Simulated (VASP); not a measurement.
Set up this calculation in VASP 6.6.1, as the native input.

```yaml
Task: single point
Functional: PBE
Dispersion: D3(BJ)
Potentials_or_basis: VASP PAW PBE potentials, release 64 (Si, H, C, O)
Cutoff: 520 eV
k_mesh: 1 × 1 × 1
Occupations: fermi-dirac, width 0.05 eV
Spin: no spin polarisation
Dipole_correction: no
Further_INCAR_settings: ALGO = Normal; EDIFF = 1e-06; NBANDS = 54
```

The structure of SiH4CO2 lies in POSCAR:

```
SiH4CO2
1.0
    8.5095620000      0.0000000000      0.0000000000
    0.0000000000      8.5095620000      0.0000000000
    0.0000000000      0.0000000000      8.5095620000
Si H C O
3 12 3 6
Direct
    0.1647558358      0.6703400246      0.7412954979
    0.0291319342      0.0689929752     -0.0023973032
    0.3329901116      0.2577453458      0.3917357909
    0.2117500290      0.7922499419      0.6087387341
    0.0492974844      0.7216000071      0.8544740611
    0.0887589749      0.5352214368      0.6606097940
    0.3069723213      0.6325002391      0.8262822458
    0.0386858924      0.0884064303     -0.1770831448
    0.1666360736      0.0302835798      0.0809324851
   -0.0574412643      0.1954037117      0.0724479121
   -0.0697803248     -0.0711670001      0.0402135856
    0.4909535884      0.1854267000      0.4041101058
    0.3361747643      0.4166841960      0.4651825793
    0.2910138031      0.2533620414      0.2225496447
    0.2065558721      0.1878122517      0.4742312237
    0.7464661518      0.4863117514      0.0733527766
    0.5164895679      0.9252180077      0.0559958315
    0.7872203058     -0.0297547629      0.4583549659
    0.6749113527      0.4495648542      0.1890931637
    0.8295609104      0.5225768377     -0.0341968247
    0.5280530302      1.0692794764      0.0514597579
    0.5400395461      0.7825432143      0.0520120777
    0.8820430476     -0.0549499492      0.5597820428
    0.6788833550      0.0360065536      0.4147687037
```

The input as run:

INCAR

```
PREC = Accurate
ENCUT = 520
EDIFF = 1E-6
ISMEAR = -1
SIGMA = 0.05
LREAL = False
LASPH = True
NELM = 120
ALGO = Normal
ISIF = 2
LWAVE = False
LCHARG = False
GGA = PE
IVDW = 12
NBANDS = 54
GGA_COMPAT = False
```

KPOINTS

```
regular mesh
0
Gamma
  1 1 1
```

Potentials or basis: VASP PAW PBE potentials, release 64 (Si, H, C, O).

Launch:

```sh
$ cat potpaw_PBE.64/Si/POTCAR potpaw_PBE.64/H/POTCAR potpaw_PBE.64/C/POTCAR potpaw_PBE.64/O/POTCAR > POTCAR
$ mpirun -np 1 vasp_gam > vasp.out
```

Results of the run:

| Item | Value |
| --- | --- |
| Pressure | -0.4 GPa |
| Largest force | 6.544 eV/Å |
| Dispersion energy per atom | -0.031 eV |

Caveat: the k points lie up to 0.74 Å⁻¹ apart; the atoms stand as in a frame of molecular dynamics.

Wall time 50 s on 1 thread of Intel(R) Xeon(R) Processor (Emerald Rapids), on a shared host, peak memory 0.56 GiB.
